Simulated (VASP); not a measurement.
Set up this calculation in VASP 6.6.1, as the native input.

```
Task                   : single point
Functional             : PBE
Potentials or basis    : VASP PAW PBE potentials, release 64 (Pb_d, F)
Cutoff                 : 600 eV
k mesh                 : 6 × 6 × 6
Occupations            : methfessel-paxton, width 0.02 eV
Spin                   : no spin polarisation
Dipole correction      : no
Further INCAR settings : ALGO = Normal; EDIFF = 1e-06; NBANDS = 21
```

The structure of PbF2 lies in POSCAR:

```
PbF2
1.0
    0.0000000000      3.0153793243      3.0153793243
    3.0153793243      0.0000000000      3.0153793243
    3.0153793243      3.0153793243      0.0000000000
Pb F
1 2
Direct
    0.0000000000      0.0000000000      0.0000000000
    0.2500000000      0.2500000000      0.2500000000
    0.7500000000      0.7500000000      0.7500000000
```

The input as run:

INCAR

```
SYSTEM = PbF2
PREC     = Accurate       ! precision mode
ENCUT    = 600            ! plane-wave cutoff, eV
EDIFF    = 1E-6           ! SCF threshold, eV
ISMEAR   = 1              ! smearing method
SIGMA    = 0.02           ! smearing width, eV
LREAL    = .FALSE.        ! projectors in reciprocal space
LASPH    = .TRUE.         ! aspherical terms in the spheres
NELM     = 120            ! most SCF steps
ALGO     = Normal         ! electronic algorithm
ISIF     = 2              ! what is computed and relaxed
LWAVE    = .FALSE.        ! write WAVECAR
LCHARG   = .FALSE.        ! write CHGCAR
GGA      = PE             ! functional
NBANDS   = 21             ! bands
GGA_COMPAT= .FALSE.
```

KPOINTS

```
Automatic mesh
0
G
  6 6 6
  0 0 0
```

Potentials or basis: VASP PAW PBE potentials, release 64 (Pb_d, F).

Run with:

```console
$ cat potpaw_PBE.64/Pb_d/POTCAR potpaw_PBE.64/F/POTCAR > POTCAR
$ mpirun -np 1 vasp_std > vasp.out
```

It gave:

```json
{"Pressure": "-1.2 GPa", "Band gap on the k mesh": "4.42 eV (least direct gap 4.56 eV)"}
```

Caveat: spin-orbit coupling is left out, which moves the levels of the heavy elements.

It took 26 s on 1 thread of Intel(R) Xeon(R) Processor (Emerald Rapids) (shared host), peak memory 0.2 GiB.
